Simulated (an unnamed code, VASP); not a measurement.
## One calculation of HgF2, two programs

File INCAR:

```
PREC = Accurate ; ENCUT = 520
EDIFF = 1E-6 ; ISMEAR = 0
SIGMA = 0.01 ; LREAL = F
LASPH = T ; NELM = 200
ALGO = Normal ; ISIF = 2
LWAVE = F ; LCHARG = T
MAGMOM = 0 0 0 0 0 0 0 0 0 ; LORBIT = 11
LSORBIT = T ; GGA_COMPAT = F
LORBMOM = T ; GGA = PE
LVHAR = T ; NBANDS = 47
NELMDL = -8
```

KPOINTS

```
regular mesh
0
Gamma
  1 1 1
```

Contents of POSCAR:

```
HgF2
1.0
    9.0000000000      0.0000000000      0.0000000000
    0.0000000000      9.0000000000      0.0000000000
    0.0000000000      0.0000000000     12.8700000000
Hg F
1 2
Direct
    0.5000000000      0.5000000000      0.5000893600
    0.5000000000      0.5000000000      0.6505283600
    0.5000000000      0.5000000000      0.3496503500
```

Input for the unnamed code:

```yaml
crystal:
  lattice:
    - [9.0, 0.0, 0.0]
    - [0.0, 9.0, 0.0]
    - [0.0, 0.0, 12.87]
  atoms:
    - { symbol: Hg, position: [0.5, 0.5, 0.50008936] }
    - { symbol: F, position: [0.5, 0.5, 0.65052836] }
    - { symbol: F, position: [0.5, 0.5, 0.34965035] }
basis:
  ecutwfc: 420
  ecutrho_ratio: 4
kpoints:
  mp_grid: { grid: [1, 1, 1] }
hamiltonian:
  xc: pbe
scf:
  occupations: { method: gaussian, width: 0.01 }
output:
  forces: true
  eigenvalues: true
  populations: true
  write_density: true
  write_potential: true
  elf: true
  volumetric_format: npy
magnetization:
  noncollinear: true
  spin_orbit: true
```

Alike in both runs: task single point; functional PBE; k mesh 1 × 1 × 1; occupations gaussian, width 0.01 eV; non-collinear spin, spin-orbit coupling.

|  | VASP | unnamed code |
| --- | --- | --- |
| version | VASP 6.6.1 | unnamed code |
| potentials or method | VASP PAW PBE potentials, release 64 (Hg_sv_GW, F) | plane waves, PAW |
| plane-wave cutoff (eV) | 520 | 420 |
| valence electrons in the cell | 34 | 34 |

The unnamed code gave:

| Item | Value |
| --- | --- |
| rms of the force components (eV/Å) | 0.049 |

Problem. Which values does VASP return?

Solution. rms of the force components (eV/Å): 0.037.

Atom by atom the forces differ by 0.086 eV/Å (rms over components). With one functional, cell and mesh, what is left measures potentials, basis and numerics. The unnamed code's warnings: xc potential rough in thin density.

How long it took:

|  | unnamed code | VASP |
| --- | --- | --- |
| wall time | 12 s | not given |
| run on | 2 threads | 1 core |
| processor | Intel Xeon Platinum 8259CL (Skylake/Cascade Lake) | AMD EPYC 7R13 (Zen 3) |
| launch command | `dft run input.yaml --threads 2 --pin off --max-ram 5120MiB --backend cpu --events-out ev --progress --plain --runs-dir out` | `mpirun -np 1 vasp_ncl > vasp.out` |

Each time is that of a single run on a host shared with other jobs, which can slow it. A time includes anything else that the run computed. The unnamed code was a development build.
